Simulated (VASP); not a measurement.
Input of a VASP 6.6.1 run:

INCAR

```
PREC = Accurate
ENCUT = 500
EDIFF = 1E-6
ISMEAR = 0
SIGMA = 0.01
LREAL = F
LASPH = T
NELM = 120
ALGO = Normal
ISIF = 2
LWAVE = F
LCHARG = T
LELF = T
LVHAR = T
NBANDS = 19
GGA_COMPAT = F
```

File KPOINTS:

```
Automatic mesh
0
Gamma
  5 5 3
```

Contents of POSCAR:

```
ZrSeS
1.0
    3.7993720802      0.0000000000      0.0000000000
   -1.8996860401      3.2903526904      0.0000000000
    0.0000000000      0.0000000000      6.3168675273
Zr Se S
1 1 1
Direct
    0.6666666667      0.3333333333      0.0125100000
    0.3333333333      0.6666666667      0.7533780000
    0.0000000000      0.0000000000      0.2341120000
```

Potentials or basis: VASP PAW LDA potentials, release 64 (Zr_sv, Se, S).

Command:

```sh
$ cat potpaw_LDA.64/Zr_sv/POTCAR potpaw_LDA.64/Se/POTCAR potpaw_LDA.64/S/POTCAR > POTCAR
$ mpirun -np 1 vasp_std > vasp.out
```

(1) Estimate the band gap on the k mesh.

(2) Predict the pressure.

(3) Predict the largest force.

Answers

(1) 0.67 eV, indirect (least direct gap 1.15 eV).

(2) -6.8 GPa.

(3) 0.712 eV/Å.

Cost: the LDA single point behind this (3 atoms in its input) took 6.9 s of wall time on one MPI rank of Intel Xeon 6975P-C (Granite Rapids). The host was shared with other jobs, which can slow a run.
